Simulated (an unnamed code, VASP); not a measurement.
**N in VASP and in the unnamed code**

```
N
1.0
     6.30697    0.00000    0.00000
     0.00000    6.30697    0.00000
     0.00000    0.00000    6.30697
N
8
Cartesian
  0.3193 0.3193 0.3193
  2.8342 5.9877 3.4727
  3.4727 2.8342 5.9877
  5.9877 3.4727 2.8342
  5.9877 5.9877 5.9877
  3.4727 0.3193 2.8342
  2.8342 3.4727 0.3193
  0.3193 2.8342 3.4727
```

Alike in both runs: task single point; functional RPBE; k mesh 5 × 5 × 5; occupations fermi-dirac, width 0.05 eV; no spin polarisation.

```csv
,VASP,unnamed code
version,VASP 6.6.1,unnamed code
potentials or method,"VASP PAW PBE potentials, release 64 (N)","plane waves (420 eV) with PAW, scalar-relativistic"
plane-wave cutoff (eV),520,420
valence electrons in the cell,40,40
```

VASP gave:

* gap on the k mesh at the Fermi level (eV): 7.68

Q: Estimate the unnamed code's values.

A: gap on the k mesh at the Fermi level (eV): 7.72.

VASP's potentials were made for PBE, not for RPBE. The unnamed code's warnings: xc potential rough in thin density.

Noted on VASP's run: the standard files for N, O and F lose accuracy on very short bonds.

Cost of the runs:

|  | VASP | unnamed code |
| --- | --- | --- |
| wall time | not given | 1.8 s |
| run on | 1 core | 4 threads |
| processor | Intel Xeon 6975P-C (Granite Rapids) | Arm Neoverse V1 |
| launch command | `mpirun -np 1 vasp_std > vasp.out` | `dft run input.yaml --threads 4 --pin off --max-ram 8192MiB --backend cpu --events-out ev --progress --plain --runs-dir out` |

Each run was timed once on a shared host, so it is rough. A run may also have computed things that aren't shown. The unnamed code was a development build.
